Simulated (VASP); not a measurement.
Wanted: the native input for a VASP 6.6.1 run.

| Quantity | Value |
| --- | --- |
| Task | single point |
| Functional | PBE |
| Potentials or basis | VASP PAW PBE potentials, release 64 (Pb_d, Te) |
| Cutoff | 520 eV |
| k mesh | 4 × 4 × 4 |
| Occupations | gaussian, width 0.1 eV |
| Spin | no spin polarisation |
| Dipole correction | no |
| Further INCAR settings | ALGO = Normal; EDIFF = 1e-06; NBANDS = 35 |

The structure of Te2Pb lies in POSCAR:

```
Te2Pb
1.0
   -3.3610494687      3.3610494687      5.3971295748
    3.3610494687     -3.3610494687      5.3971295748
    3.3610494687      3.3610494687     -5.3971295748
Pb Te
2 4
Direct
    0.7500000000      0.2500000000      0.5000000000
    0.0000000000      0.0000000000      0.0000000000
    0.6400250774      0.6250000000      0.5150250774
    0.3750000000      0.8900250774      0.0150250774
    0.8750000000      0.3599749226      0.9849749226
    0.1099749226      0.1250000000      0.4849749226
```

The input as run:

INCAR

```
SYSTEM = Te2Pb
PREC = Accurate
ENCUT = 520
EDIFF = 1E-6
ISMEAR = 0
SIGMA = 0.1
LREAL = .False.
LASPH = .True.
NELM = 100
ALGO = Normal
ISIF = 2
LWAVE = .False.
LCHARG = .False.
GGA = PE
NBANDS = 35
```

KPOINTS

```
regular mesh
0
Gamma
  4 4 4
  0 0 0
```

Potentials or basis: VASP PAW PBE potentials, release 64 (Pb_d, Te).

Run with:

```console
$ cat potpaw_PBE.64/Pb_d/POTCAR potpaw_PBE.64/Te/POTCAR > POTCAR
$ mpirun -np 1 vasp_std > vasp.out
```

Results of the run:

- Pressure: 8.8 GPa
- Largest force: 2.255 eV/Å
- Band gap on the k mesh: 0.88 eV, indirect (least direct gap 0.98 eV)

Caveat: spin-orbit coupling is left out, which moves the levels of the heavy elements; forces of over 1 eV/Å act on the atoms, so gaps and moduli don't describe the material at rest.

Run time: 2.1 min on 1 thread of Intel(R) Xeon(R) Platinum 8488C (Sapphire Rapids), on a shared host, peak memory 0.42 GiB.
